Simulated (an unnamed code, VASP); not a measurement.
**Two plane-wave programs on NiO**

```xyz
6
Lattice="3.0176 0.0000 0.0000 0.0000 3.0176 0.0000 0.0000 0.0000 19.2675" Properties=species:S:1:pos:R:3 pbc="T T T"
Ni    1.5088    1.5088    7.5424
Ni    0.0000    0.0000    9.6337
Ni    1.5088    1.5088   11.7251
O     0.0000    0.0000    7.5101
O     1.5088    1.5088    9.6337
O     0.0000    0.0000   11.7574
```

Alike in both runs: functional PBE; k mesh 9 × 9 × 1; occupations gaussian, width 0.05 eV; collinear spin; Hubbard terms Ni d U = 6.2 eV.

The unnamed code relaxed the structure, and its values are those at the end. VASP's run is a single point on that final structure, the one shown.

|  | VASP | unnamed code |
| --- | --- | --- |
| version | VASP 6.6.1 | unnamed code |
| potentials or method | VASP PAW PBE potentials, release 64 (Ni, O) | scalar-relativistic, plane waves, PAW |
| plane-wave cutoff (eV) | 520 | 420 |
| valence electrons in the cell | 48 | 72 |

The unnamed code gave:

```
gap on the k mesh at the Fermi level (eV)                     : 1.53
least direct gap on the mesh (eV)                             : 2.28
rms of the force components (eV/Å)                            : 0.004
net moment per atom (μB)                                      : 1.00
size of the moment on the site where the two differ most (μB) : 1.72
```

**Question.** Which values does VASP return?

**Answer.** gap on the k mesh at the Fermi level (eV): 1.87; least direct gap on the mesh (eV): 2.48; rms of the force components (eV/Å): 0.107; net moment per atom (μB): 1.00; size of the moment on the site where the two differ most (μB): 1.83.

Site moments also hang on the region over which each program counts them. The programs project onto different local orbitals, so the same U acts differently, and such runs can settle in different states. VASP's potentials hold 48 valence electrons a cell and the unnamed code's 72, so a difference there can come from the potentials and not from the codes. The unnamed code's warnings: saved state not lowest, xc potential rough in thin density.

Cost of the runs:

- unnamed code: 52 s of wall time on 1 thread of an Intel Xeon 6975P-C (Granite Rapids), started by `dft run input.yaml --threads 1 --pin off --max-ram 2560MiB --backend cpu --events-out ev --progress --plain --runs-dir out`.

Each time is that of a single run on a host shared with other jobs, which can slow it. The unnamed code's time covers its whole relaxation, of 4 steps. The unnamed code was a development build. These times show the scale of the cost.
